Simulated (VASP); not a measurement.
# In3SbAs2 (Pmmn) in VASP: single point with PBE

Aim: the single point of In3SbAs2 with PBE.

All numbers are computed with VASP 6.6.1; they aren't measurements. Logs are shortened: lines on timing, memory, paths and dates and some standing lists are left out, and cuts for length are marked.

### 1 The cell of the first run

It takes space group Pmmn (No. 59, orthorhombic). Conventional cell: a = 5.526 Å, b = 5.893 Å, c = 9.480 Å, α = 90.00°, β = 90.00°, γ = 90.00°. In (site symmetry mm2) has 4 Sb at 2.81 to 3.96 Å and 4 As at 2.99 to 3.82 Å and 6 In at 3.16 to 4.04 Å within 4.1 Å. In (site symmetry mm2) has 8 As at 2.81 to 3.96 Å and 6 In at 3.16 to 4.04 Å within 4.1 Å. Within 4.1 Å of In (site symmetry mm2) lie 4 As at 2.81 to 3.96 Å and 4 Sb at 2.99 to 3.82 Å and 6 In at 3.16 to 4.04 Å. Sb (site symmetry mm2) has 8 In at 2.81 to 3.96 Å and 2 As at 3.16 Å within 4.0 Å. Within 4.0 Å of As (site symmetry mm2) lie 8 In at 2.81 to 3.96 Å and 1 Sb at 3.16 Å and 1 As at 3.16 Å. As (site symmetry mm2) has 8 In at 2.81 to 3.96 Å and 1 Sb at 3.16 Å and 1 As at 3.16 Å within 4.0 Å.

### 2 Single point, PBE

The input, INCAR:

```
SYSTEM = In3SbAs2
PREC = Accurate
ENCUT = 520
EDIFF = 1E-6
ISMEAR = 0
SIGMA = 0.1
LREAL = .FALSE.
LASPH = .TRUE.
NELM = 100
ALGO = Normal
ISIF = 2
LWAVE = .FALSE.
LCHARG = .FALSE.
GGA = PE
NBANDS = 66
```

The input, KPOINTS:

```
Automatic mesh
0
G
  4 4 2
  0 0 0
```

The input, POSCAR:

```
In3SbAs2
1.0
    5.5264928000      0.0000000000      0.0000000000
    0.0000000000      5.8927248500      0.0000000000
    0.0000000000      0.0000000000      9.4797354800
In Sb As
6 2 4
Direct
    0.0000000000      0.0000000000      0.6666666700
    0.0000000000      0.0000000000      0.0000000000
    0.0000000000      0.0000000000      0.3333333300
    0.5000000000      0.5000000000      0.6666666700
    0.5000000000      0.5000000000      0.0000000000
    0.5000000000      0.5000000000      0.3333333300
    0.5000000000      0.0000000000      0.6116666600
    0.0000000000      0.5000000000      0.3883333400
    0.5000000000      0.0000000000      0.9449999900
    0.5000000000      0.0000000000      0.2783333300
    0.0000000000      0.5000000000      0.7216666700
    0.0000000000      0.5000000000      0.0550000100
```

Potentials or basis: VASP PAW PBE potentials, release 64 (In_d, Sb, As).

Command:

```sh
cat potpaw_PBE.64/In_d/POTCAR potpaw_PBE.64/Sb/POTCAR potpaw_PBE.64/As/POTCAR > POTCAR
mpirun -np 1 vasp_std > vasp.out
```

OUTCAR:

```text
SYSTEM = In3SbAs2
   PREC = Accurate
   ENCUT = 520
   EDIFF = 1E-6
   ISMEAR = 0
   LREAL = .FALSE.
   LASPH = .TRUE.
   NELM = 100
   ISIF = 2
   GGA = PE

 ion  position               nearest neighbor table
   1  0.000  0.000  0.667-   7 2.81   7 2.81  11 2.99  11 2.99   2 3.16   3 3.16
   2  0.000  0.000  0.000-   9 2.81   9 2.81  12 2.99  12 2.99   1 3.16   3 3.16
   3  0.000  0.000  0.333-  10 2.81  10 2.81   8 2.99   8 2.99   2 3.16   1 3.16   7 3.82   7 3.82

   4  0.500  0.500  0.667-  11 2.81  11 2.81   7 2.99   7 2.99   5 3.16   6 3.16   8 3.82   8 3.82

   5  0.500  0.500  0.000-  12 2.81  12 2.81   9 2.99   9 2.99   4 3.16   6 3.16
   6  0.500  0.500  0.333-   8 2.81   8 2.81  10 2.99  10 2.99   5 3.16   4 3.16
   7  0.500  0.000  0.612-   1 2.81   1 2.81   4 2.99   4 2.99  10 3.16   9 3.16   3 3.82   3 3.82

   8  0.000  0.500  0.388-   6 2.81   6 2.81   3 2.99   3 2.99  11 3.16  12 3.16   4 3.82   4 3.82

   9  0.500  0.000  0.945-   2 2.81   2 2.81   5 2.99   5 2.99   7 3.16
  10  0.500  0.000  0.278-   3 2.81   3 2.81   6 2.99   6 2.99   7 3.16
  11  0.000  0.500  0.722-   4 2.81   4 2.81   1 2.99   1 2.99   8 3.16
  12  0.000  0.500  0.055-   5 2.81   5 2.81   2 2.99   2 2.99   8 3.16

  LATTYP: Found a simple orthorhombic cell.
 ALAT       =     5.5264928000
 B/A-ratio  =     1.0662684388
 C/A-ratio  =     1.7153257632

  Lattice vectors:

 A1 = (   5.5264928000,   0.0000000000,   0.0000000000)
 A2 = (   0.0000000000,   5.8927248500,   0.0000000000)
 A3 = (   0.0000000000,   0.0000000000,   9.4797354800)

Analysis of symmetry for initial positions (statically):
=====================================================================
 Subroutine PRICEL returns:
 Original cell was already a primitive cell.

 Routine SETGRP: Setting up the symmetry group for a
 simple orthorhombic supercell.

 Subroutine GETGRP returns: Found  8 space group operations
 (whereof  4 operations were pure point group operations)
 out of a pool of  8 trial point group operations.

The static configuration has the point symmetry C_2v.
 The point group associated with its full space group is D_2h.

Analysis of symmetry for dynamics (positions and initial velocities):
=====================================================================
 Subroutine PRICEL returns:
 Original cell was already a primitive cell.

 Routine SETGRP: Setting up the symmetry group for a
 simple orthorhombic supercell.

 Subroutine GETGRP returns: Found  8 space group operations
 (whereof  4 operations were pure point group operations)
 out of a pool of  8 trial point group operations.

The dynamic configuration has the point symmetry C_2v.
 The point group associated with its full space group is D_2h.

 Subroutine INISYM returns: Found  8 space group operations
 (whereof  4 operations are pure point group operations),
 and found     1 'primitive' translations

----------------------------------------------------------------------------------------

                                     Primitive cell

  volume of cell :     308.7180

  direct lattice vectors                    reciprocal lattice vectors
     5.526492800  0.000000000  0.000000000     0.180946585  0.000000000  0.000000000
     0.000000000  5.892724850  0.000000000     0.000000000  0.169700779  0.000000000
     0.000000000  0.000000000  9.479735480     0.000000000  0.000000000  0.105488175

  length of vectors
     5.526492800  5.892724850  9.479735480     0.180946585  0.169700779  0.105488175

  position of ions in fractional coordinates (direct lattice)
     0.000000000  0.000000000  0.666666670
     0.000000000  0.000000000  0.000000000
     0.000000000  0.000000000  0.333333330
     0.500000000  0.500000000  0.666666670
     0.500000000  0.500000000  0.000000000
     0.500000000  0.500000000  0.333333330
     0.500000000  0.000000000  0.611666660
     0.000000000  0.500000000  0.388333340
     0.500000000  0.000000000  0.944999990
     0.500000000  0.000000000  0.278333330
     0.000000000  0.500000000  0.721666670
     0.000000000  0.500000000  0.055000010

  ion indices of the primitive-cell ions
   primitive index   ion index
                 1           1
                 2           2
                 3           3
                 4           4
                 5           5
                 6           6
                 7           7
                 8           8
                 9           9
                10          10
                11          11
                12          12

----------------------------------------------------------------------------------------

 KPOINTS: Automatic mesh

Automatic generation of k-mesh.
 Grid dimensions read from file:
 generate k-points for:    4    4    2

 Generating k-lattice:

  Cartesian coordinates                     Fractional coordinates (reciprocal lattice)
     0.045236646  0.000000000  0.000000000     0.250000000  0.000000000  0.000000000
     0.000000000  0.042425195  0.000000000     0.000000000  0.250000000  0.000000000
     0.000000000  0.000000000  0.052744088     0.000000000  0.000000000  0.500000000

  Length of vectors
     0.045236646  0.042425195  0.052744088

  Shift w.r.t. Gamma in fractional coordinates (k-lattice)
     0.000000000  0.000000000  0.000000000

 Subroutine IBZKPT returns following result:
 ===========================================

 Found     18 irreducible k-points:

 Following reciprocal coordinates:
            Coordinates               Weight
  0.000000  0.000000  0.000000      1.000000
  0.250000  0.000000  0.000000      2.000000
  0.500000  0.000000  0.000000      1.000000
  0.000000  0.250000  0.000000      2.000000
  0.250000  0.250000  0.000000      4.000000
  0.500000  0.250000  0.000000      2.000000
[... 10 lines left out ...]
  0.250000  0.500000  0.500000      2.000000
  0.500000  0.500000  0.500000      1.000000
   k-points           NKPTS =     18   k-points in BZ     NKDIM =     18   number of bands    NBANDS=     66
   number of dos      NEDOS =    301   number of ions     NIONS =     12
   total plane-waves  NPLWV = 145152
   dimension x,y,z NGX =    42 NGY =   48 NGZ =   72
   dimension x,y,z NGXF=    84 NGYF=   96 NGZF=  144
   ions per type =               6   2   4
   NGX,Y,Z   is equivalent  to a cutoff of  12.63, 13.54, 12.63 a.u.
   NGXF,Y,Z  is equivalent  to a cutoff of  25.27, 27.08, 25.25 a.u.
 SYSTEM =  In3SbAs2
   PREC   = accura    normal or accurate (medium, high low for compatibility)
   ISTART =      0    job   : 0-new  1-cont  2-samecut
   ICHARG =      2    charge: 1-file 2-atom 10-const
   ISPIN  =      1    spin polarized calculation?
   LNONCOLLINEAR =      F non collinear calculations
   LSORBIT =      F    spin-orbit coupling
   LASPH  =      T    aspherical Exc in radial PAW
   ENCUT  =  520.0 eV  38.22 Ry    6.18 a.u.  10.28 10.96 17.63*2*pi/ulx,y,z
   NELM   =    100;   NELMIN=  2; NELMDL= -5     # of ELM steps
   EDIFF  = 0.1E-05   stopping-criterion for ELM
   LREAL  =      F    real-space projection
   EDIFFG = 0.1E-04   stopping-criterion for IOM
   NSW    =      0    number of steps for IOM
   IBRION =     -1    ionic relax: 0-MD 1-quasi-New 2-CG
   NFREE  =      0    steps in history (QN), initial steepest desc. (CG)
   ISIF   =      2    stress and relaxation
   ISYM   =      2    0-nonsym 1-usesym 2-fastsym
   POTIM  = 0.5000    time-step for ionic-motion
   TEBEG  =    0.0;   TEEND  =   0.0 temperature during run
   PSTRESS=    0.0 pullay stress
   NELECT =     108.0000    total number of electrons
   NUPDOWN=      -1.0000    fix difference up-down
   EMIN   =  10.00;   EMAX   =-10.00  energy-range for DOS
   EFERMI =   0.00;   METHOD = LEGACY
   ISMEAR =     0;   SIGMA  =   0.10  broadening in eV -4-tet -1-fermi 0-gaus
   EFERMI_NEDOS =   21; number of points for ismear=-14 and -15
   IALGO  =     38    algorithm
   IMIX   =      4    mixing-type and parameters
     AMIX     =   0.40;   BMIX     =  1.00
     AMIX_MAG =   1.60;   BMIX_MAG =  1.00
  volume/ion in A,a.u.               =      25.73       173.61
  Fermi-wavevector in a.u.,A,eV,Ry     =   1.153530  2.179855 18.104328  1.330631
  Thomas-Fermi vector in A             =   2.290173
   LORBIT       =      0    0 simple, 1 ext, 2 COOP (PROOUT), +10 PAW based schemes
   GGA     = PE    functional components
   LHFCALC =     F    Hartree Fock is set to
   AEXX    =    0.0000 exact exchange contribution
   IVDW    =     0    specifies the selected vdW correction
   LEPSILON=     F    determine dielectric tensor
   LRPA    =     F    only Hartree local field effects (RPA)
 non-spin polarized calculation
 Gauss-broadening in eV      SIGMA  =   0.10
  energy-cutoff  :      520.00
  volume of cell :      308.72
 maximum number of plane-waves:      8336
 NGX is ok and might be reduce to    42

 number of electron     108.0000040 magnetization

 Free energy of the ion-electron system (eV)
  ---------------------------------------------------
  ext. energy  EPLUGINS =         0.00000000
  ---------------------------------------------------
  free energy    TOTEN  =       -41.05153349 eV

  energy without entropy =      -41.02744406  energy(sigma->0) =      -41.03948877

 E-fermi :   6.5720     XC(G=0):  -9.9408

 val. band max:        6.5556117509   @ k =   0.2500   0.0000   0.5000
 cond. band min:       6.6088890663   @ k =   0.2500   0.0000   0.5000
 fundamental gap:      0.0532773154
 Fermi energy:         6.5719743941

 k-point     1 :       0.0000    0.0000    0.0000
  band No.  band energies     occupation
      1      -8.4992      2.00000
      2      -8.4779      2.00000
      3      -8.3924      2.00000
      4      -8.3863      2.00000
      5      -8.2853      2.00000
      6      -8.2668      2.00000
[... 58 lines left out ...]
     65      10.4184      0.00000
     66      10.4934      0.00000

 k-point     2 :       0.2500    0.0000    0.0000
  band No.  band energies     occupation
      1      -8.4778      2.00000
      2      -8.4442      2.00000
      3      -8.3854      2.00000
      4      -8.3541      2.00000
      5      -8.2868      2.00000
      6      -8.2744      2.00000
[... 58 lines left out ...]
     65      10.3014      0.00000
     66      10.5960      0.00000

 k-point     3 :       0.5000    0.0000    0.0000
  band No.  band energies     occupation
      1      -8.4434      2.00000
      2      -8.4434      2.00000
      3      -8.3250      2.00000
      4      -8.3250      2.00000
      5      -8.2888      2.00000
      6      -8.2888      2.00000
[... 1024 lines left out ...]
     65       9.2352      0.00000
     66       9.2352      0.00000

 k-point    18 :       0.5000    0.5000    0.5000
  band No.  band energies     occupation
      1      -8.3980      2.00000
      2      -8.3980      2.00000
      3      -8.3043      2.00000
      4      -8.3043      2.00000
      5      -8.3039      2.00000
      6      -8.3039      2.00000
[... 58 lines left out ...]
     65       9.3381      0.00000
     66       9.3784      0.00000

------------------------ aborting loop because EDIFF is reached ----------------------------------------

  FORCE on cell =-STRESS in cart. coord.  units (eV):
  Direction    XX          YY          ZZ          XY          YZ          ZX
  --------------------------------------------------------------------------------------
  -------------------------------------------------------------------------------------
  Total       15.7821652      0.7816355    -10.5447209      0.0000000      0.0000000      0.0000000
  in kB       81.9058981      4.0565129    -54.7247369      0.0000000      0.0000000      0.0000000
  external PRESSURE =      10.4125580 kB  Pullay stress =       0.0000000 kB

 VOLUME and BASIS-vectors are now :
 -----------------------------------------------------------------------------
  energy-cutoff  :      520.00
  volume of cell :      308.72
      direct lattice vectors                 reciprocal lattice vectors
     5.526492800  0.000000000  0.000000000     0.180946585  0.000000000  0.000000000
     0.000000000  5.892724850  0.000000000     0.000000000  0.169700779  0.000000000
     0.000000000  0.000000000  9.479735480     0.000000000  0.000000000  0.105488175

 POSITION                                       TOTAL-FORCE (eV/Angst)
 -----------------------------------------------------------------------------------
      0.00000      0.00000      6.31982         0.000000      0.000000      0.541918
      0.00000      0.00000      0.00000         0.000000      0.000000      0.070390
      0.00000      0.00000      3.15991         0.000000      0.000000     -0.275102
      2.76325      2.94636      6.31982         0.000000      0.000000      0.275102
      2.76325      2.94636      0.00000         0.000000      0.000000     -0.070390
      2.76325      2.94636      3.15991         0.000000      0.000000     -0.541918
      2.76325      0.00000      5.79844         0.000000      0.000000     -0.470149
      0.00000      2.94636      3.68130         0.000000      0.000000      0.470149
      2.76325      0.00000      8.95835         0.000000      0.000000     -0.207195
      2.76325      0.00000      2.63853         0.000000      0.000000     -0.292990
      0.00000      2.94636      6.84121         0.000000      0.000000      0.292990
      0.00000      2.94636      0.52139         0.000000      0.000000      0.207195
 -----------------------------------------------------------------------------------
    total drift:                                0.000000     -0.000000     -0.000000

  FREE ENERGIE OF THE ION-ELECTRON SYSTEM (eV)
  ---------------------------------------------------
  free  energy   TOTEN  =       -41.0515334924 eV

  energy  without entropy=      -41.0274440566  energy(sigma->0) =      -41.03948877
```

Wall time 7.6 min (1 thread of Intel Xeon 8481C, shared host); peak memory 0.56 GiB.

What came out:

| Item | Value |
| --- | --- |
| Free energy | -41.0515 eV |
| Pressure | 1.0 GPa |
| Largest force | 0.542 eV/Å |
| Band gap on the k mesh | zero (bands 54 and 55 overlap by 2.79 eV) |

Forces on the atoms (eV/Å):
```
In   0.000  0.000  0.542
In   0.000  0.000  0.070
In   0.000  0.000 -0.275
In   0.000  0.000  0.275
In   0.000  0.000 -0.070
In   0.000  0.000 -0.542
Sb   0.000  0.000 -0.470
Sb   0.000  0.000  0.470
As   0.000  0.000 -0.207
As   0.000  0.000 -0.293
As   0.000  0.000  0.293
As   0.000  0.000  0.207
```

Levels at points of the mesh, in eV from the Fermi level:
```tsv
k point	band 50	band 51	band 52	band 53	band 54	band 55	band 56	band 57	band 58	band 59
(0.00, 0.00, 0.00)	-2.66	-2.52	-1.97	-1.62	-1.55	-1.13	-1.01	-0.97	-0.94	2.03
(0.50, 0.00, 0.00)	-2.45	-2.39	-2.39	0.52	0.52	0.73	0.73	0.88	0.88	2.72
(0.00, 0.50, 0.00)	-2.57	-2.44	-2.44	-0.36	-0.36	0.43	0.43	0.67	0.67	2.21
(0.50, 0.50, 0.00)	-0.89	-0.73	-0.73	1.23	1.23	1.58	1.58	1.71	1.71	2.18
(0.00, 0.00, 0.50)	-2.26	-2.05	-1.71	-1.60	-1.23	-0.75	-0.57	-0.32	-0.08	0.20
(0.50, 0.00, 0.50)	-1.78	-1.09	-1.09	0.28	0.28	0.47	0.47	1.12	1.12	1.22
(0.00, 0.50, 0.50)	-2.07	-0.71	-0.71	-0.15	-0.15	-0.07	-0.07	0.44	0.44	0.70
(0.50, 0.50, 0.50)	-0.53	0.30	0.30	0.60	0.60	1.63	1.63	1.66	1.66	2.04
```

Caveat: the stress differs along the axes, from -5 to 8 GPa; spin-orbit coupling is left out, which moves the levels of the heavy elements.

The gap in the log of VASP goes by the Fermi energy; the results here count the filled bands.